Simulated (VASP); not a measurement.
# C (Im-3m) in VASP: further runs

Runs on C. Level: PBE. Tasks: single point, relaxation of cell and atoms.

Program: VASP 6.6.1. These are calculated values, not measurements. Logs are shortened: lines on timing, memory, paths and dates and some standing lists are left out, and cuts for length are marked.

## Step 1: The cell of the first run

Symmetry: Im-3m, No. 229, cubic system. The conventional cell has a = 2.379 Å, b = 2.379 Å, c = 2.379 Å, α = 90.00°, β = 90.00°, γ = 90.00°. C (site symmetry m-3m) has 14 C at 2.06 to 2.38 Å within 2.7 Å.

The cell was generated, and may not be a known phase.

## Step 2: Single point, PBE, collinear spin

Input file INCAR:

```
SYSTEM = C
ALGO     = Normal         ! electronic algorithm
EDIFF    = 1E-6           ! SCF threshold, eV
ENCUT    = 600            ! plane-wave cutoff, eV
GGA      = PE             ! functional
GGA_COMPAT= .False.      
ISIF     = 2              ! what is computed and relaxed
ISMEAR   = 0              ! smearing method
ISPIN    = 2              ! spin polarisation
LASPH    = .True.         ! aspherical terms in the spheres
LCHARG   = .False.        ! write CHGCAR
LORBIT   = 11             ! projections on sites
LREAL    = .False.        ! projectors in reciprocal space
LWAVE    = .False.        ! write WAVECAR
MAGMOM   = 1              ! initial moments
NBANDS   = 12             ! bands
NELM     = 200            ! most SCF steps
PREC     = Accurate       ! precision mode
SIGMA    = 0.1            ! smearing width, eV
```

Input file KPOINTS:

```
k-points
0
Gamma
  10 10 10
  0 0 0
```

Input file POSCAR:

```
C
1.0
   -1.1893962734      1.1893962734      1.1893962734
    1.1893962734     -1.1893962734      1.1893962734
    1.1893962734      1.1893962734     -1.1893962734
C
1
Direct
    0.0000000000      0.0000000000      0.0000000000
```

Potentials or basis: VASP PAW PBE potentials, release 64 (C).

Run with:

```console
> cat potpaw_PBE.64/C/POTCAR > POTCAR
> mpirun -np 1 vasp_std > vasp.out
```

OUTCAR:

```text
SYSTEM = C
   EDIFF = 1E-6
   ENCUT = 600
   GGA = PE
   ISIF = 2
   ISMEAR = 0
   ISPIN = 2
   LASPH = .True.
   LORBIT = 11
   LREAL = .False.
   NELM = 200
   PREC = Accurate

 ion  position               nearest neighbor table
   1  0.000  0.000  0.000-

  LATTYP: Found a body centered cubic cell.
 ALAT       =     2.3787925468

  Lattice vectors:

 A1 = (  -1.1893962734,   1.1893962734,   1.1893962734)
 A2 = (   1.1893962734,  -1.1893962734,   1.1893962734)
 A3 = (   1.1893962734,   1.1893962734,  -1.1893962734)

Analysis of symmetry for initial positions (statically):
=====================================================================
 Subroutine PRICEL returns:
 Original cell was already a primitive cell.

 Routine SETGRP: Setting up the symmetry group for a
 body centered cubic supercell.

 Subroutine GETGRP returns: Found 48 space group operations
 (whereof 48 operations were pure point group operations)
 out of a pool of 48 trial point group operations.

The static configuration has the point symmetry O_h .

Analysis of symmetry for dynamics (positions and initial velocities):
=====================================================================
 Subroutine PRICEL returns:
 Original cell was already a primitive cell.

 Routine SETGRP: Setting up the symmetry group for a
 body centered cubic supercell.

 Subroutine GETGRP returns: Found 48 space group operations
 (whereof 48 operations were pure point group operations)
 out of a pool of 48 trial point group operations.

The dynamic configuration has the point symmetry O_h .

Analysis of structural, dynamic, and magnetic symmetry:
=====================================================================
 Subroutine PRICEL returns:
 Original cell was already a primitive cell.

 Routine SETGRP: Setting up the symmetry group for a
 body centered cubic supercell.

 Subroutine GETGRP returns: Found 48 space group operations
 (whereof 48 operations were pure point group operations)
 out of a pool of 48 trial point group operations.

The overall configuration has the point symmetry O_h .

 Subroutine INISYM returns: Found 48 space group operations
 (whereof 48 operations are pure point group operations),
 and found     1 'primitive' translations

----------------------------------------------------------------------------------------

                                     Primitive cell

  volume of cell :       6.7304

  direct lattice vectors                    reciprocal lattice vectors
    -1.189396273  1.189396273  1.189396273     0.000000000  0.420381341  0.420381341
     1.189396273 -1.189396273  1.189396273     0.420381341  0.000000000  0.420381341
     1.189396273  1.189396273 -1.189396273     0.420381341  0.420381341  0.000000000

  length of vectors
     2.060094776  2.060094776  2.060094776     0.594508993  0.594508993  0.594508993

  position of ions in fractional coordinates (direct lattice)
     0.000000000  0.000000000  0.000000000

  ion indices of the primitive-cell ions
   primitive index   ion index
                 1           1

----------------------------------------------------------------------------------------

 KPOINTS: k-points

Automatic generation of k-mesh.
 Grid dimensions read from file:
 generate k-points for:   10   10   10

 Generating k-lattice:

  Cartesian coordinates                     Fractional coordinates (reciprocal lattice)
     0.000000000  0.042038134  0.042038134     0.100000000  0.000000000  0.000000000
     0.042038134  0.000000000  0.042038134     0.000000000  0.100000000  0.000000000
     0.042038134  0.042038134  0.000000000     0.000000000  0.000000000  0.100000000

  Length of vectors
     0.059450899  0.059450899  0.059450899

  Shift w.r.t. Gamma in fractional coordinates (k-lattice)
     0.000000000  0.000000000  0.000000000

 Subroutine IBZKPT returns following result:
 ===========================================

 Found     47 irreducible k-points:

 Following reciprocal coordinates:
            Coordinates               Weight
  0.000000  0.000000  0.000000      1.000000
  0.100000  0.000000  0.000000     12.000000
  0.200000  0.000000  0.000000     12.000000
  0.300000  0.000000  0.000000     12.000000
  0.400000  0.000000  0.000000     12.000000
  0.500000  0.000000  0.000000      6.000000
[... 16 lines left out ...]
  0.300000  0.300000  0.100000      8.000000
 -0.300000  0.300000  0.100000     24.000000
 [... further k-points ...]
   k-points           NKPTS =     47   k-points in BZ     NKDIM =     47   number of bands    NBANDS=     12
   number of dos      NEDOS =    301   number of ions     NIONS =      1
   total plane-waves  NPLWV =   4096
   dimension x,y,z NGX =    16 NGY =   16 NGZ =   16
   dimension x,y,z NGXF=    32 NGYF=   32 NGZF=   32
   ions per type =               1
   NGX,Y,Z   is equivalent  to a cutoff of  12.91, 12.91, 12.91 a.u.
   NGXF,Y,Z  is equivalent  to a cutoff of  25.82, 25.82, 25.82 a.u.
 SYSTEM =  C
   PREC   = accura    normal or accurate (medium, high low for compatibility)
   ISTART =      0    job   : 0-new  1-cont  2-samecut
   ICHARG =      2    charge: 1-file 2-atom 10-const
   ISPIN  =      2    spin polarized calculation?
   LNONCOLLINEAR =      F non collinear calculations
   LSORBIT =      F    spin-orbit coupling
   LASPH  =      T    aspherical Exc in radial PAW
   ENCUT  =  600.0 eV  44.10 Ry    6.64 a.u.   4.11  4.11  4.11*2*pi/ulx,y,z
   NELM   =    200;   NELMIN=  2; NELMDL= -5     # of ELM steps
   EDIFF  = 0.1E-05   stopping-criterion for ELM
   LREAL  =      F    real-space projection
   EDIFFG = 0.1E-04   stopping-criterion for IOM
   NSW    =      0    number of steps for IOM
   IBRION =     -1    ionic relax: 0-MD 1-quasi-New 2-CG
   NFREE  =      0    steps in history (QN), initial steepest desc. (CG)
   ISIF   =      2    stress and relaxation
   ISYM   =      2    0-nonsym 1-usesym 2-fastsym
   POTIM  = 0.5000    time-step for ionic-motion
   TEBEG  =    0.0;   TEEND  =   0.0 temperature during run
   PSTRESS=    0.0 pullay stress
   NELECT =       4.0000    total number of electrons
   NUPDOWN=      -1.0000    fix difference up-down
   EMIN   =  10.00;   EMAX   =-10.00  energy-range for DOS
   EFERMI =   0.00;   METHOD = LEGACY
   ISMEAR =     0;   SIGMA  =   0.10  broadening in eV -4-tet -1-fermi 0-gaus
   EFERMI_NEDOS =   21; number of points for ismear=-14 and -15
   IALGO  =     38    algorithm
   IMIX   =      4    mixing-type and parameters
     AMIX     =   0.40;   BMIX     =  1.00
     AMIX_MAG =   1.60;   BMIX_MAG =  1.00
  volume/ion in A,a.u.               =       6.73        45.42
  Fermi-wavevector in a.u.,A,eV,Ry     =   1.376411  2.601040 25.776350  1.894508
  Thomas-Fermi vector in A             =   2.501658
   LORBIT       =     11    0 simple, 1 ext, 2 COOP (PROOUT), +10 PAW based schemes
   GGA     = PE    functional components
   LHFCALC =     F    Hartree Fock is set to
   AEXX    =    0.0000 exact exchange contribution
   IVDW    =     0    specifies the selected vdW correction
   LEPSILON=     F    determine dielectric tensor
   LRPA    =     F    only Hartree local field effects (RPA)
 spin polarized calculation
 Gauss-broadening in eV      SIGMA  =   0.10
  energy-cutoff  :      600.00
  volume of cell :        6.73
 maximum number of plane-waves:       236
   NGX =  9   NGY =  9   NGZ =  9

 number of electron       4.0000000 magnetization       0.0012836

 number of electron       4.0000000 magnetization      -0.0010774

 Free energy of the ion-electron system (eV)
  ---------------------------------------------------
  ext. energy  EPLUGINS =         0.00000000
  ---------------------------------------------------
  free energy    TOTEN  =        -4.87855174 eV

  energy without entropy =       -4.87704300  energy(sigma->0) =       -4.87779737

 E-fermi :   8.4445     XC(G=0): -13.0906

 val. band max:        8.4186499437   @ k =   0.5000   0.5000   0.3000
 cond. band min:       8.5092409390   @ k =   0.4000   0.2000  -0.0000
 fundamental gap:      0.0905909953
 Fermi energy:         8.4444626788

 spin component 1

 k-point     1 :       0.0000    0.0000    0.0000
  band No.  band energies     occupation
      1     -11.1154      1.00000
      2      17.3957      0.00000
      3      17.3957      0.00000
      4      17.3957      0.00000
      5      41.5166      0.00000
      6      41.5166      0.00000
      7      41.5166      0.00000
      8      43.5454      0.00000
      9      45.7440      0.00000
     10      45.7440      0.00000
     11      47.9059      0.00000
     12      47.9059      0.00000

 k-point     2 :       0.1000    0.0000    0.0000
  band No.  band energies     occupation
      1     -10.6698      1.00000
      2      16.3115      0.00000
      3      16.8079      0.00000
      4      17.2726      0.00000
      5      38.3496      0.00000
      6      39.0389      0.00000
      7      43.0504      0.00000
      8      43.5632      0.00000
      9      43.8295      0.00000
     10      44.1659      0.00000
     11      51.4054      0.00000
     12      51.4421      0.00000
[... 301 lines left out ...]
 k-point    23 :       0.3000    0.3000    0.1000
  band No.  band energies     occupation
      1       2.7201      1.00000
      2       3.7643      1.00000
      3       3.7643      1.00000
      4      11.0197      0.00000
      5      34.8549      0.00000
      6      38.7309      0.00000
      7      38.7309      0.00000
      8      53.9122      0.00000
      9      53.9122      0.00000
     10      62.4463      0.00000
     11      65.0649      0.00000
     12      65.0649      0.00000

 k-point    24 :      -0.3000    0.3000    0.1000
  band No.  band energies     occupation
      1      -6.6980      1.00000
      2       9.1368      0.00000
      3      13.2963      0.00000
      4      15.8402      0.00000
      5      30.8633      0.00000
      6      34.8546      0.00000
      7      39.3578      0.00000
      8      43.4806      0.00000
      9      52.0243      0.00000
     10      53.3467      0.00000
     11      59.9353      0.00000
     12      66.3721      0.00000

 [... further k-points ...]

 spin component 2

 k-point     1 :       0.0000    0.0000    0.0000
  band No.  band energies     occupation
      1     -11.1171      1.00000
      2      17.3933      0.00000
      3      17.3933      0.00000
      4      17.3933      0.00000
      5      41.5152      0.00000
      6      41.5152      0.00000
      7      41.5152      0.00000
      8      43.5456      0.00000
      9      45.7426      0.00000
     10      45.7426      0.00000
     11      47.9066      0.00000
     12      47.9066      0.00000

 k-point     2 :       0.1000    0.0000    0.0000
  band No.  band energies     occupation
      1     -10.6714      1.00000
      2      16.3091      0.00000
      3      16.8056      0.00000
      4      17.2702      0.00000
      5      38.3490      0.00000
      6      39.0380      0.00000
      7      43.0490      0.00000
      8      43.5633      0.00000
      9      43.8290      0.00000
     10      44.1647      0.00000
     11      51.4053      0.00000
     12      51.4423      0.00000
[... 301 lines left out ...]
 k-point    23 :       0.3000    0.3000    0.1000
  band No.  band energies     occupation
      1       2.7174      1.00000
      2       3.7628      1.00000
      3       3.7628      1.00000
      4      11.0178      0.00000
      5      34.8543      0.00000
      6      38.7307      0.00000
      7      38.7307      0.00000
      8      53.9109      0.00000
      9      53.9109      0.00000
     10      62.4455      0.00000
     11      65.0632      0.00000
     12      65.0632      0.00000

 k-point    24 :      -0.3000    0.3000    0.1000
  band No.  band energies     occupation
      1      -6.6997      1.00000
      2       9.1346      0.00000
      3      13.2941      0.00000
      4      15.8379      0.00000
      5      30.8628      0.00000
      6      34.8540      0.00000
      7      39.3574      0.00000
      8      43.4809      0.00000
      9      52.0231      0.00000
     10      53.3458      0.00000
     11      59.9344      0.00000
     12      66.3713      0.00000

 [... further k-points ...]

------------------------ aborting loop because EDIFF is reached ----------------------------------------

  FORCE on cell =-STRESS in cart. coord.  units (eV):
  Direction    XX          YY          ZZ          XY          YZ          ZX
  --------------------------------------------------------------------------------------
  -------------------------------------------------------------------------------------
  Total       -0.0906567     -0.0906567     -0.0906567      0.0000000      0.0000000     -0.0000000
  in kB      -21.5809641    -21.5809641    -21.5809641      0.0000000      0.0000000     -0.0000000
  external PRESSURE =     -21.5809641 kB  Pullay stress =       0.0000000 kB

 VOLUME and BASIS-vectors are now :
 -----------------------------------------------------------------------------
  energy-cutoff  :      600.00
  volume of cell :        6.73
      direct lattice vectors                 reciprocal lattice vectors
    -1.189396273  1.189396273  1.189396273     0.000000000  0.420381341  0.420381341
     1.189396273 -1.189396273  1.189396273     0.420381341  0.000000000  0.420381341
     1.189396273  1.189396273 -1.189396273     0.420381341  0.420381341  0.000000000

 POSITION                                       TOTAL-FORCE (eV/Angst)
 -----------------------------------------------------------------------------------
      0.00000      0.00000      0.00000         0.000000      0.000000      0.000000
 -----------------------------------------------------------------------------------
    total drift:                                0.000000     -0.000000      0.000000

  FREE ENERGIE OF THE ION-ELECTRON SYSTEM (eV)
  ---------------------------------------------------
  free  energy   TOTEN  =        -4.8785517354 eV

  energy  without entropy=       -4.8770429995  energy(sigma->0) =       -4.87779737

 total charge

# of ion       s       p       d       tot
------------------------------------------
    1        1.004   1.092   0.000   2.096

 magnetization (x)

# of ion       s       p       d       tot
------------------------------------------
    1       -0.000  -0.000   0.000  -0.000
```

Run time: 7.8 s. Hardware: 1 thread of Intel Xeon 8481C, shared host; peak memory 0.11 GiB.

Results:

```
Free energy                                           : -4.8786 eV
Pressure                                              : -2.2 GPa
Band gap on the k mesh                                : zero (filled and empty bands overlap)
Net moment                                            : 0.00 μB per cell
Valence electrons inside the program's atomic spheres : C 2.10
```

Levels at points of the mesh, in eV from the Fermi level:
Spin up:
| k point | band 1 | band 2 | band 3 | band 4 | band 5 |
| --- | --- | --- | --- | --- | --- |
| (0.00, 0.00, 0.00) | -19.56 | 8.95 | 8.95 | 8.95 | 33.07 |
| (0.50, 0.00, 0.00) | -8.82 | -8.63 | 4.35 | 7.57 | 21.52 |
| (0.50, 0.50, 0.50) | -1.58 | -1.58 | -1.58 | 0.45 | 11.93 |
Spin down:
| k point | band 1 | band 2 | band 3 | band 4 | band 5 | band 6 |
| --- | --- | --- | --- | --- | --- | --- |
| (0.00, 0.00, 0.00) | -19.56 | 8.95 | 8.95 | 8.95 | 33.07 | 33.07 |
| (0.50, 0.00, 0.00) | -8.82 | -8.63 | 4.35 | 7.57 | 21.52 | 22.71 |
| (0.50, 0.50, 0.50) | -1.58 | -1.58 | -1.58 | 0.44 | 11.93 | 11.93 |

Caveat: the k points lie up to 0.37 Å⁻¹ apart, too coarse for converged energies and pressures of a metal.

[end of part 1 of 2]

The gap in the log of VASP goes by the Fermi energy; the results here count the filled bands.